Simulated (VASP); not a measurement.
# CmBi (Fm-3m) in VASP: single point with LDA+U

Aim: the single point of CmBi with LDA+U.

Program: VASP 6.6.1. These are calculated values, not measurements. Logs are shortened: lines on timing, memory, paths and dates and some standing lists are left out, and cuts for length are marked.

## (1) The cell of the first run

It takes space group Fm-3m (No. 225, cubic). The conventional cell has a = 6.328 Å, b = 6.328 Å, c = 6.328 Å, α = 90.00°, β = 90.00°, γ = 90.00°. Bi (site symmetry m-3m) has 6 Cm at 3.16 Å within 4.2 Å. Cm (site symmetry m-3m) has 6 Bi at 3.16 Å within 4.2 Å.

## (2) Single point, LDA+U, collinear spin

The input, INCAR:

```
ALGO = Normal
EDIFF = 1E-6
ENCUT = 500
GGA_COMPAT = F
ISIF = 2
ISMEAR = -1
ISPIN = 2
LASPH = T
LCHARG = F
LDAU = T
LDAUJ = 0 0
LDAUL = -1 3
LDAUPRINT = 1
LDAUTYPE = 2
LDAUU = 0 3.9
LMAXMIX = 6
LORBIT = 11
LREAL = F
LWAVE = F
MAGMOM = 0 0 7 7
NBANDS = 45
NELM = 200
PREC = Accurate
SIGMA = 0.1
```

The input, KPOINTS:

```
k-points
0
Gamma
  4 8 8
```

The input, POSCAR:

```
CmBi
1.0
    0.0000000000      6.3280000000      6.3280000000
    3.1640000000      0.0000000000      3.1640000000
    3.1640000000      3.1640000000      0.0000000000
Bi Cm
2 2
Direct
    0.0000000000      0.0000000000      0.0000000000
    0.5000000000      0.0000000000      0.0000000000
    0.2500000000      0.5000000000      0.5000000000
    0.7500000000      0.5000000000      0.5000000000
```

Potentials or basis: VASP PAW LDA potentials, release 64 (Bi_d, Cm).

Run with:

```console
$ cat potpaw_LDA.64/Bi_d/POTCAR potpaw_LDA.64/Cm/POTCAR > POTCAR
$ mpirun -np 1 vasp_std > vasp.out
```

OUTCAR:

```text
EDIFF = 1E-6
   ENCUT = 500
   ISIF = 2
   ISMEAR = -1
   ISPIN = 2
   LASPH = T
   LORBIT = 11
   LREAL = F
   NELM = 200
   PREC = Accurate

 ion  position               nearest neighbor table
   1  0.000  0.000  0.000-   4 3.16   3 3.16   4 3.16   3 3.16   4 3.16   3 3.16
   2  0.500  0.000  0.000-   3 3.16   3 3.16   4 3.16   3 3.16   4 3.16   4 3.16
   3  0.250  0.500  0.500-   1 3.16   1 3.16   2 3.16   1 3.16   2 3.16   2 3.16
   4  0.750  0.500  0.500-   2 3.16   1 3.16   2 3.16   1 3.16   2 3.16   1 3.16

  LATTYP: Found a trigonal (rhomboedric) cell.
 ALAT       =     7.7501855462
 COS(alpha) =     0.8333333333

  Lattice vectors:

 A1 = (   3.1640000000,  -3.1640000000,  -6.3280000000)
 A2 = (   6.3280000000,  -3.1640000000,  -3.1640000000)
 A3 = (   3.1640000000,  -6.3280000000,  -3.1640000000)

Analysis of symmetry for initial positions (statically):
=====================================================================
 Subroutine PRICEL returns following result:

  LATTYP: Found a face centered cubic cell.
 ALAT       =     6.3280000000
[... 12 lines left out ...]
 Subroutine GETGRP returns: Found 12 space group operations
 (whereof 12 operations were pure point group operations)
 out of a pool of 12 trial point group operations.

The static configuration has the point symmetry D_3d.

Analysis of symmetry for dynamics (positions and initial velocities):
=====================================================================
 Subroutine PRICEL returns following result:

  LATTYP: Found a face centered cubic cell.
 ALAT       =     6.3280000000
[... 12 lines left out ...]
 Subroutine GETGRP returns: Found 12 space group operations
 (whereof 12 operations were pure point group operations)
 out of a pool of 12 trial point group operations.

The dynamic configuration has the point symmetry D_3d.

Analysis of structural, dynamic, and magnetic symmetry:
=====================================================================
 Subroutine PRICEL returns following result:

  LATTYP: Found a face centered cubic cell.
 ALAT       =     6.3280000000
[... 12 lines left out ...]
 Subroutine GETGRP returns: Found 12 space group operations
 (whereof 12 operations were pure point group operations)
 out of a pool of 12 trial point group operations.

The overall configuration has the point symmetry D_3d.

 Subroutine INISYM returns: Found 12 space group operations
 (whereof 12 operations are pure point group operations),
 and found     2 'primitive' translations

----------------------------------------------------------------------------------------

                                     Primitive cell

  volume of cell :      63.3489

  direct lattice vectors                    reciprocal lattice vectors
     0.000000000  3.164000000  3.164000000    -0.158027813  0.158027813  0.158027813
     3.164000000  0.000000000  3.164000000     0.158027813 -0.158027813  0.158027813
     3.164000000  3.164000000  0.000000000     0.158027813  0.158027813 -0.158027813

  length of vectors
     4.474571711  4.474571711  4.474571711     0.273712201  0.273712201  0.273712201
[... 184 lines left out ...]

atom =   4  type =  2  l = 3

 onsite density matrix

spin component  1

  0.9893  0.0000 -0.0002  0.0000  0.0000 -0.0000 -0.0000
  0.0000  0.9899  0.0000 -0.0000 -0.0000  0.0000  0.0000
 -0.0002  0.0000  0.9894  0.0000  0.0000  0.0000 -0.0000
  0.0000 -0.0000  0.0000  0.9891 -0.0000 -0.0000  0.0000
  0.0000 -0.0000  0.0000 -0.0000  0.9894  0.0000  0.0002
 -0.0000  0.0000  0.0000 -0.0000  0.0000  0.9896  0.0000
 -0.0000  0.0000 -0.0000  0.0000  0.0002  0.0000  0.9893

spin component  2

  0.0139  0.0000  0.0054  0.0000  0.0000 -0.0000 -0.0000
  0.0000  0.0009  0.0000 -0.0000 -0.0000  0.0000  0.0000
  0.0054  0.0000  0.0111  0.0000  0.0000 -0.0000 -0.0000
  0.0000 -0.0000  0.0000  0.0181 -0.0000 -0.0000  0.0000
  0.0000 -0.0000  0.0000 -0.0000  0.0111 -0.0000 -0.0054
 -0.0000  0.0000 -0.0000 -0.0000 -0.0000  0.0069  0.0000
 -0.0000  0.0000 -0.0000  0.0000 -0.0054  0.0000  0.0139

 occupancies and eigenvectors

  o =  0.0009  v =  0.0000  0.0000  0.0000  0.0000  0.0000  0.0000  0.0000 -0.0000  1.0000 -0.0000  0.0000  0.0000 -0.0000 -0.0000      0.0000  0.0000  0.0000  0.0000  0.0000  0.0000  0.0000  0.0000  0.0000  0.0000  0.0000  0.0000  0.0000  0.0000
  o =  0.0069  v =  0.0000  0.0000  0.0000  0.0000  0.0000  0.0000  0.0000 -0.3001  0.0000  0.3874  0.0000  0.2534 -0.8106  0.1964      0.0000  0.0000  0.0000  0.0000  0.0000  0.0000  0.0000  0.0000  0.0000  0.0000  0.0000  0.0000  0.0000  0.0000
  o =  0.0069  v =  0.0000  0.0000  0.0000  0.0000  0.0000  0.0000  0.0000 -0.3999 -0.0000  0.5163  0.0000 -0.5937  0.0978 -0.4598      0.0000  0.0000  0.0000  0.0000  0.0000  0.0000  0.0000  0.0000  0.0000  0.0000  0.0000  0.0000  0.0000  0.0000
  o =  0.0069  v =  0.0000  0.0000  0.0000  0.0000  0.0000  0.0000  0.0000  0.3536 -0.0000 -0.4564 -0.0000 -0.4564 -0.5774 -0.3536      0.0000  0.0000  0.0000  0.0000  0.0000  0.0000  0.0000  0.0000  0.0000  0.0000  0.0000  0.0000  0.0000  0.0000
  o =  0.0181  v =  0.0000  0.0000  0.0000  0.0000  0.0000  0.0000  0.0000  0.4564  0.0000  0.3536 -0.5774 -0.3536  0.0000  0.4564      0.0000  0.0000  0.0000  0.0000  0.0000  0.0000  0.0000  0.0000  0.0000  0.0000  0.0000  0.0000  0.0000  0.0000
  o =  0.0181  v =  0.0000  0.0000  0.0000  0.0000  0.0000  0.0000  0.0000  0.5992  0.0000  0.4642  0.1160  0.3931 -0.0000 -0.5075      0.0000  0.0000  0.0000  0.0000  0.0000  0.0000  0.0000  0.0000  0.0000  0.0000  0.0000  0.0000  0.0000  0.0000
  o =  0.0181  v =  0.0000  0.0000  0.0000  0.0000  0.0000  0.0000  0.0000  0.2401 -0.0000  0.1859  0.8082 -0.3090  0.0000  0.3989      0.0000  0.0000  0.0000  0.0000  0.0000  0.0000  0.0000  0.0000  0.0000  0.0000  0.0000  0.0000  0.0000  0.0000
  o =  0.9891  v =  0.4564 -0.0006  0.3536 -0.5774 -0.3536  0.0000  0.4564  0.0000  0.0000  0.0000  0.0000  0.0000  0.0000  0.0000      0.0000  0.0000  0.0000  0.0000  0.0000  0.0000  0.0000  0.0000  0.0000  0.0000  0.0000  0.0000  0.0000  0.0000
  o =  0.9891  v = -0.1429  0.0000 -0.1113 -0.7801  0.3670  0.0001 -0.4733  0.0000  0.0000  0.0000  0.0000  0.0000  0.0000  0.0000      0.0000  0.0000  0.0000  0.0000  0.0000  0.0000  0.0000  0.0000  0.0000  0.0000  0.0000  0.0000  0.0000  0.0000
  o =  0.9891  v = -0.6295 -0.0000 -0.4875 -0.2412 -0.3396 -0.0005  0.4389  0.0000  0.0000  0.0000  0.0000  0.0000  0.0000  0.0000      0.0000  0.0000  0.0000  0.0000  0.0000  0.0000  0.0000  0.0000  0.0000  0.0000  0.0000  0.0000  0.0000  0.0000
  o =  0.9896  v =  0.3606  0.0000 -0.4661  0.0001 -0.1542  0.7841 -0.1189  0.0000  0.0000  0.0000  0.0000  0.0000  0.0000  0.0000      0.0000  0.0000  0.0000  0.0000  0.0000  0.0000  0.0000  0.0000  0.0000  0.0000  0.0000  0.0000  0.0000  0.0000
  o =  0.9896  v =  0.3463  0.0000 -0.4466  0.0005  0.6268 -0.2278  0.4857  0.0000  0.0000  0.0000  0.0000  0.0000  0.0000  0.0000      0.0000  0.0000  0.0000  0.0000  0.0000  0.0000  0.0000  0.0000  0.0000  0.0000  0.0000  0.0000  0.0000  0.0000
  o =  0.9896  v =  0.3536  0.0000 -0.4564  0.0000 -0.4564 -0.5774 -0.3536  0.0000  0.0000  0.0000  0.0000  0.0000  0.0000  0.0000      0.0000  0.0000  0.0000  0.0000  0.0000  0.0000  0.0000  0.0000  0.0000  0.0000  0.0000  0.0000  0.0000  0.0000
  o =  0.9899  v = -0.0003 -1.0000 -0.0002  0.0003  0.0002  0.0000 -0.0003  0.0000  0.0000  0.0000  0.0000  0.0000  0.0000  0.0000      0.0000  0.0000  0.0000  0.0000  0.0000  0.0000  0.0000  0.0000  0.0000  0.0000  0.0000  0.0000  0.0000  0.0000

 number of electron      66.0000004 magnetization      13.9939723

 Free energy of the ion-electron system (eV)
  ---------------------------------------------------
  ext. energy  EPLUGINS =         0.00000000
  ---------------------------------------------------
  free energy    TOTEN  =       -47.00922860 eV

  energy without entropy =      -46.98290773  energy(sigma->0) =      -46.99606817

 E-fermi :   7.9516     XC(G=0): -10.6309

 val. band max:        7.9173935410   @ k =  -0.2500   0.3750   0.0000
 cond. band min:       8.0621890861   @ k =   0.2500   0.1250   0.0000
 fundamental gap:      0.1447955451
 Fermi energy:         7.9516378142

 spin component 1

 k-point     1 :       0.0000    0.0000    0.0000
  band No.  band energies     occupation
      1     -44.0410      1.00000
      2     -44.0390      1.00000
      3     -14.4617      1.00000
      4     -14.4617      1.00000
      5     -14.2690      1.00000
      6     -14.0297      1.00000
[... 2297 lines left out ...]
     44      11.4064      0.00000
     45      11.5973      0.00000

 [... further k-points ...]
[... 5 lines left out ...]
  --------------------------------------------------------------------------------------
  -------------------------------------------------------------------------------------
  Total       -0.7027407     -0.7027407     -0.7027407      0.0000399     -0.0000399      0.0000399
  in kB       -8.8866129     -8.8866129     -8.8866129      0.0005044     -0.0005044      0.0005044
  external PRESSURE =      -8.8866129 kB  Pullay stress =       0.0000000 kB

 VOLUME and BASIS-vectors are now :
 -----------------------------------------------------------------------------
  energy-cutoff  :      500.00
  volume of cell :      126.70
      direct lattice vectors                 reciprocal lattice vectors
     0.000000000  6.328000000  6.328000000    -0.079013906  0.079013906  0.079013906
     3.164000000  0.000000000  3.164000000     0.158027813 -0.158027813  0.158027813
     3.164000000  3.164000000  0.000000000     0.158027813  0.158027813 -0.158027813

 POSITION                                       TOTAL-FORCE (eV/Angst)
 -----------------------------------------------------------------------------------
      0.00000      0.00000      0.00000         0.000000      0.000000      0.000000
      0.00000      3.16400      3.16400         0.000000      0.000000     -0.000000
      3.16400      3.16400      3.16400         0.000000     -0.000000      0.000000
      3.16400      6.32800      6.32800        -0.000000     -0.000000     -0.000000
 -----------------------------------------------------------------------------------
    total drift:                               -0.000000     -0.000000     -0.000000

  FREE ENERGIE OF THE ION-ELECTRON SYSTEM (eV)
  ---------------------------------------------------
  free  energy   TOTEN  =       -47.0092285984 eV

  energy  without entropy=      -46.9829077341  energy(sigma->0) =      -46.99606817

 total charge

# of ion       s       p       d       f       tot
--------------------------------------------------
    1        1.436   1.771   9.887   0.000  13.093
    2        1.436   1.771   9.887   0.000  13.093
    3        2.164   6.197   0.747   6.985  16.094
    4        2.164   6.197   0.747   6.985  16.094
--------------------------------------------------
tot          7.201  15.935  21.267  13.971  58.374

 magnetization (x)

# of ion       s       p       d       f       tot
--------------------------------------------------
    1       -0.008  -0.084   0.007   0.000  -0.085
    2       -0.008  -0.084   0.007   0.000  -0.085
    3        0.015  -0.157   0.120   6.837   6.814
    4        0.015  -0.157   0.120   6.837   6.814
--------------------------------------------------
tot          0.014  -0.482   0.254  13.673  13.458
```

Wall time 55 min (1 thread of Intel Xeon 8259CL, shared host); peak memory 0.47 GiB.

What came out:

- Free energy: -47.0092 eV
- Pressure: -0.9 GPa
- Band gap on the k mesh: zero (filled and empty bands overlap)
- Net moment: 13.99 μB per cell
- Site moments: Bi -0.09; Cm +6.81 μB
- Valence electrons inside the program's atomic spheres: Bi 13.09; Cm 16.09

Levels at points of the mesh, in eV from the Fermi level:
Spin up:
```csv
k point,band 37,band 38,band 39,band 40,band 41,band 42,band 43,band 44
"(0.00, 0.00, 0.00)",-2.07,0.83,0.83,0.83,1.22,1.22,1.22,1.76
"(0.50, 0.00, 0.00)",-1.12,-1.12,-1.12,-1.12,1.37,1.37,1.66,1.66
"(0.00, 0.50, 0.00)",-2.07,-2.07,-0.74,-0.21,-0.21,1.75,2.70,2.72
"(0.50, 0.50, 0.00)",-2.01,-2.01,-1.33,-1.33,0.93,0.93,2.92,2.92
```
Spin down:
| k point | band 23 | band 24 | band 25 | band 26 | band 27 | band 28 | band 29 | band 30 |
| --- | --- | --- | --- | --- | --- | --- | --- | --- |
| (0.00, 0.00, 0.00) | -1.74 | 0.17 | 0.17 | 0.17 | 1.56 | 1.56 | 1.56 | 1.72 |
| (0.50, 0.00, 0.00) | -1.01 | -1.01 | -1.01 | -1.01 | 1.34 | 1.34 | 1.92 | 1.92 |
| (0.00, 0.50, 0.00) | -1.74 | -1.74 | -0.53 | -0.53 | -0.19 | 1.72 | 2.06 | 2.06 |
| (0.50, 0.50, 0.00) | -1.76 | -1.76 | -1.20 | -1.20 | 1.10 | 1.10 | 2.05 | 2.05 |

Eigenvalues of the final occupation matrices:
| site | spin | trace | eigenvalues |
| --- | --- | --- | --- |
| site 3 f | 1 | 6.93 | 0.99 0.99 0.99 0.99 0.99 0.99 0.99 |
| site 3 f | 2 | 0.08 | 0.00 0.01 0.01 0.01 0.02 0.02 0.02 |
| site 4 f | 1 | 6.93 | 0.99 0.99 0.99 0.99 0.99 0.99 0.99 |
| site 4 f | 2 | 0.08 | 0.00 0.01 0.01 0.01 0.02 0.02 0.02 |

Caveat: the magnetic or orbital state may not be the lowest; spin-orbit coupling is left out, which moves the levels of the heavy elements; the U is typed as a test and isn't derived for this compound.

The gap in the log of VASP goes by the Fermi energy; the results here count the filled bands.